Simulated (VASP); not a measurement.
Write the native input for VASP 6.6.1 that does the following.

| Property | Result |
| --- | --- |
| Task | single point |
| Functional | PBE |
| Potentials or basis | VASP PAW PBE potentials, release 64 (Cm, P) |
| Cutoff | 520 eV |
| k mesh | 8 × 8 × 6 |
| Occupations | gaussian, width 0.05 eV |
| Spin | collinear spin |
| Starting moments | [7.32, 7.32, 0.0, 0.0] μB |
| Dipole correction | no |
| Further INCAR settings | ALGO = Normal; EDIFF = 1e-06; NBANDS = 35 |

The structure of CmP lies in POSCAR:

```
CmP
1.0
    4.8767466116      0.0000000000      0.0000000000
   -2.4383733058      4.2233864535      0.0000000000
    0.0000000000      0.0000000000      5.7158431815
Cm P
2 2
Direct
    0.6666666667      0.3333333333      0.0626000000
    0.3333333333      0.6666666667      0.5626000000
    0.6666666667      0.3333333333      0.5626000000
    0.3333333333      0.6666666667      0.0626000000
```

One way to write it, as run:

INCAR

```
SYSTEM = CmP
  PREC = Accurate
  ENCUT = 520
  EDIFF = 1E-6
  ISMEAR = 0
  SIGMA = 0.05
  LREAL = .FALSE.
  LASPH = .TRUE.
  NELM = 150
  ALGO = Normal
  ISIF = 2
  LWAVE = .FALSE.
  LCHARG = .FALSE.
  ISPIN = 2
  MAGMOM = 7.32 7.32 0 0
  LORBIT = 11
  LMAXMIX = 6
  GGA = PE
  NBANDS = 35
```

KPOINTS

```
Automatic mesh
0
G
  8 8 6
  0 0 0
```

Potentials or basis: VASP PAW PBE potentials, release 64 (Cm, P).

The run is started by

```sh
$ cat potpaw_PBE.64/Cm/POTCAR potpaw_PBE.64/P/POTCAR > POTCAR
$ mpirun -np 1 vasp_std > vasp.out
```

Results of the run:

```
Pressure                                              : -0.5 GPa
Band gap on the k mesh                                : zero (filled and empty bands overlap)
Net moment                                            : 14.00 μB per cell
Site moments                                          : Cm +6.76; P -0.09 μB
Valence electrons inside the program's atomic spheres : Cm 16.14; P 2.57
```

Caveat: the magnetic or orbital state may not be the lowest; spin-orbit coupling is left out, which moves the levels of the heavy elements.

Wall time 7.1 min on 1 thread of Intel(R) Xeon(R) 6975P-C (Granite Rapids), with other jobs on the host, peak memory 0.47 GiB.
